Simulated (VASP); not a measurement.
Crystal: Te.

```
Te
1.0
     4.45400    0.00000    0.00000
    -2.22700    3.85728    0.00000
     0.00000    0.00000    5.92400
Te
3
Direct
  0.73100 0.73100 0.00000
  0.00000 0.26900 0.66667
  0.26900 0.00000 0.33333
```

| Quantity | Value |
| --- | --- |
| Program | VASP 6.6.1 |
| Task | relaxation of cell and atoms |
| Functional | PBE |
| Dispersion | D4 |
| Potentials or basis | VASP PAW PBE potentials, release 64 (Te) |
| Cutoff | 600 eV |
| k mesh | 7 × 7 × 5 |
| Occupations | fermi-dirac, width 0.05 eV |
| Spin | no spin polarisation |

At the start: pressure -0.8 GPa; volume 33.93 Å³/atom.

Task: Where does the relaxation end?

Result: Over 14 steps the energy falls by 12.8 meV/atom and the volume is 32.07 Å³/atom (-5.5 %); space group P3_121 (No. 152, to 0.1 Å) before and after.

Step by step:
| step | energy change (eV) | largest force (eV/Å) | pressure (GPa) | volume (Å³) |
| --- | --- | --- | --- | --- |
| 1 | 0.0000 | 0.1650 | -0.81 | 101.78 |
| 2 | -0.0115 | 0.2423 | 0.17 | 99.26 |
| 3 | -0.0123 | 0.2692 | 0.55 | 98.37 |
| 4 | -0.0204 | 0.2234 | 0.49 | 97.85 |
| 5 | -0.0351 | 0.1036 | 0.39 | 96.28 |
| 6 | -0.0230 | 0.0693 | 0.64 | 93.11 |
| 7 | -0.0372 | 0.0499 | 0.42 | 95.37 |
| 8 | -0.0379 | 0.0081 | -0.20 | 96.51 |
| 9 | -0.0381 | 0.0215 | -0.01 | 96.14 |
| 10 | -0.0381 | 0.0208 | 0.00 | 96.16 |
| 11 | -0.0381 | 0.0144 | -0.11 | 96.33 |
| 12 | -0.0381 | 0.0199 | -0.03 | 96.19 |
| 13 | -0.0383 | 0.0171 | -0.03 | 96.19 |
| 14 | -0.0384 | 0.0087 | -0.01 | 96.21 |

Final structure:
```cif
data_structure
_symmetry_space_group_name_H-M 'P 1'
_symmetry_Int_Tables_number 1
_cell_length_a 4.3154
_cell_length_b 4.3154
_cell_length_c 5.9654
_cell_angle_alpha 90.000
_cell_angle_beta 90.000
_cell_angle_gamma 120.000
_cell_volume 96.21
loop_
_atom_site_label
_atom_site_type_symbol
_atom_site_fract_x
_atom_site_fract_y
_atom_site_fract_z
_atom_site_occupancy
Te1 Te 0.71517 0.71517 0.00000 1
Te2 Te 0.00000 0.28483 0.66667 1
Te3 Te 0.28483 0.00000 0.33333 1
```

Time and hardware: the PBE+D4 cell relaxation behind this (3 atoms in its input) needed 3.1 min of wall time on one MPI rank of Intel Xeon Platinum 8488C (Sapphire Rapids). Command: `mpirun -np 1 vasp_std > vasp.out`. The host was shared with other jobs.
